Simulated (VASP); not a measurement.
Crystal: Be2Se.

```
Be Se
1.0
     3.58906    0.00000    0.00000
     1.35628    4.72929    0.00000
     1.44818    2.10469    5.22622
Be Se
4 2
Direct
  0.23719 0.15278 0.78090
  0.81368 0.36943 0.49434
  0.76281 0.84722 0.21910
  0.18632 0.63057 0.50566
  0.15725 0.14380 0.19137
  0.84275 0.85620 0.80863
```

- Program: VASP 6.6.1
- Task: relaxation of cell and atoms
- Functional: PBE
- Potentials or basis: VASP PAW PBE potentials, release 64 (Be, Se)
- Cutoff: 600 eV
- k mesh: 6 × 4 × 4
- Occupations: gaussian, width 0.1 eV
- Spin: no spin polarisation

At the start: pressure 0.4 GPa; volume 14.78 Å³/atom.

Question: Where does the relaxation end?

Answer: Over 15 steps the energy falls by 31.9 meV/atom and the volume is 15.00 Å³/atom (+1.5 %); space group P-1 (No. 2, to 0.1 Å) before and after.

Step by step:
```
step  energy change (eV)  largest force (eV/Å)  pressure (GPa)  volume (Å³)
   1              0.0000                0.5207            0.41        88.71
   2             -0.0705                0.3525           -0.26        89.18
   3             -0.1034                0.3568           -0.95        89.73
   4             -0.1207                0.2011            0.31        88.46
   5             -0.1213                0.1983            0.61        88.17
   6             -0.1338                0.1886            0.36        88.57
   7             -0.1466                0.3231           -0.26        89.57
   8             -0.1553                0.2586           -0.25        89.66
   9             -0.1705                0.2253           -0.18        89.93
  10             -0.1717                0.2369           -0.15        90.02
  11             -0.1796                0.1725            0.02        89.90
  12             -0.1863                0.1370            0.40        89.65
  13             -0.1900                0.0436           -0.24        90.27
  14             -0.1900                0.0433           -0.27        90.29
  15             -0.1915                0.0353           -0.04        90.01
```

Final structure:
```
CELL_PARAMETERS angstrom
3.58764 0.14480 0.05930
1.55199 4.91072 -0.04534
1.62003 2.15364 5.17111
ATOMIC_POSITIONS crystal
Be 0.28268 0.16550 0.76245
Be 0.81709 0.36928 0.49491
Be 0.71732 0.83450 0.23755
Be 0.18291 0.63072 0.50509
Se 0.09565 0.13168 0.19301
Se 0.90435 0.86832 0.80699
```

The PBE cell relaxation behind this (6 atoms in its input) took 5.4 min (wall time) on one MPI rank of AMD EPYC 9R45 (Zen 5). Command: `mpirun -np 1 vasp_std > vasp.out`. The host was shared with other jobs, which can slow a run.
